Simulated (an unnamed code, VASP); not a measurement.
# Two plane-wave programs on RhN

Contents of INCAR:

```
SYSTEM = RhN
  ALGO = Normal
  EDIFF = 1E-6
  ENCUT = 520
  GGA = PS
  ISIF = 2
  ISMEAR = 0
  ISPIN = 2
  LASPH = .TRUE.
  LCHARG = .FALSE.
  LDAU = .TRUE.
  LDAUJ = 0 0
  LDAUL = 2 -1
  LDAUPRINT = 1
  LDAUTYPE = 2
  LDAUU = 5 0
  LMAXMIX = 4
  LORBIT = 11
  LREAL = .FALSE.
  LWAVE = .FALSE.
  MAGMOM = 0 0
  NBANDS = 21
  NELM = 150
  PREC = Accurate
  SIGMA = 0.05
```

File KPOINTS:

```
k-points
0
G
  7 7 7
  0 0 0
```

File POSCAR:

```
RhN
1.0
    2.9628278700      0.0000000000      0.0000000000
   -1.4814139400      2.5658842000      0.0000000000
    0.0000000000      0.0000000000      2.8915732100
Rh N
1 1
Direct
    0.0000000000      0.0000000000      0.0000000000
    0.6666666667      0.3333333333      0.5000000000
```

Contents of input.yaml:

```yaml
crystal:
  lattice:
    - [2.96282787, 0.0, 0.0]
    - [-1.48141394, 2.5658842, 0.0]
    - [0.0, 0.0, 2.89157321]
  atoms:
    - { symbol: Rh, position: [0.0, 0.0, 0.0] }
    - { symbol: "N", position: [0.6666666667, 0.3333333333, 0.5] }
hamiltonian:
  xc: pbesol
  pseudopotentials: { kind: paw }
  hubbard: { sites: [{ species: Rh, l: d, u_eff: 5.0 }] }
magnetization:
  spin_polarized: true
kpoints:
  mp_grid: { grid: [7, 7, 7] }
scf:
  occupations: { method: gaussian, width: 0.05 }
output:
  forces: true
  stress: true
  eigenvalues: true
  write_density: true
  write_potential: true
  elf: true
  volumetric_format: npy
```

Alike in both runs: task single point; functional PBEsol; k mesh 7 × 7 × 7; occupations gaussian, width 0.05 eV; collinear spin; Hubbard terms Rh d U = 5.0 eV.

|  | VASP | unnamed code |
| --- | --- | --- |
| version | VASP 6.6.1 | unnamed code |
| potentials or method | VASP PAW PBE potentials, release 64 (Rh_pv, N) | unnamed-code PAW |
| plane-wave cutoff (eV) | 520 | 420 |
| valence electrons in the cell | 20 | 22 |

VASP gave:

* gap on the k mesh at the Fermi level (eV): none
* pressure (GPa): -26.3
* traceless stress, the component that is largest in VASP (GPa): -2.32

Which values does the unnamed code return?

gap on the k mesh at the Fermi level (eV): none; pressure (GPa): -20.3; traceless stress, the component that is largest in VASP (GPa): -0.90.

VASP's potentials were made for PBE, not for PBEsol. The programs project onto different local orbitals, so the same U acts differently, and such runs can settle in different states. A gap of «none» marks a metal or a gap that the smearing closes. VASP's potentials hold 20 valence electrons a cell and the unnamed code's 22, so a difference there can come from the potentials and not from the codes.

Noted on the unnamed code's run: the magnetic or orbital state may not be the lowest.

Run times:

|  | VASP | unnamed code |
| --- | --- | --- |
| wall time | not given | 15 s |
| run on | 1 core | 2 threads |
| processor | Intel Xeon Platinum 8559C (Emerald Rapids) | Arm Neoverse V2 |
| launch command | `mpirun -np 1 vasp_std > vasp.out` | `dft run input.yaml --threads 2 --pin off --max-ram 5632MiB --backend cpu --events-out ev --progress --plain --runs-dir out` |

Each run was timed once on a host shared with other jobs, which can slow it. A run may also have computed things that aren't shown. The unnamed code was a development build.
